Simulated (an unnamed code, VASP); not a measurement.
## Sb: VASP beside the unnamed code

```xyz
6
Lattice="7.0829 0.0000 0.0000 -3.5415 6.1340 0.0000 0.0000 0.0000 22.3100" Properties=species:S:1:pos:R:3 pbc="T T T"
Sb    2.3610    4.0893   13.1204
Sb   -1.1207    6.1128   13.1116
Sb    5.9738    2.0579   13.1087
Sb    1.2352    2.0184   14.7656
Sb    4.7453    4.0833   14.7383
Sb    1.2340    6.1581   14.7606
```

Alike in both runs: task single point; functional PBE; dispersion D3(BJ); k mesh 6 × 6 × 1; occupations gaussian, width 0.04 eV; no spin polarisation.

|  | VASP | unnamed code |
| --- | --- | --- |
| version | VASP 6.6.1 | unnamed code |
| potentials or method | VASP PAW PBE potentials, release 64 (Sb) | scalar-relativistic, plane waves, PAW |
| plane-wave cutoff (eV) | 400 | 420 |
| valence electrons in the cell | 30 | 90 |

```csv
,VASP,unnamed code,unnamed code less VASP
gap on the k mesh at the Fermi level (eV),1.22,1.21,-0.007
least direct gap on the mesh (eV),1.44,1.41,-0.030
rms of the force components (eV/Å),0.071,0.043,-0.0277
```

Atom by atom the forces differ by 0.050 eV/Å (rms over components). VASP's potentials hold 30 valence electrons a cell and the unnamed code's 90, so a difference there can come from the potentials and not from the codes.

Neither program's run includes spin-orbit coupling.

Run times:

|  | VASP | unnamed code |
| --- | --- | --- |
| wall time | not given | 8.2 s |
| run on | 1 core | 4 threads |
| processor | virtual AMD Turin | AMD EPYC 9R45 (Zen 5) |
| launch command | `mpirun -np 1 vasp_std > vasp.out` | `dft run input.yaml --threads 4 --pin off --max-ram 11264MiB --backend cpu --events-out ev --progress --plain --runs-dir out` |

Each run was timed once on a shared host, so it is rough. A time includes anything else that the run computed. The unnamed code was a development build.
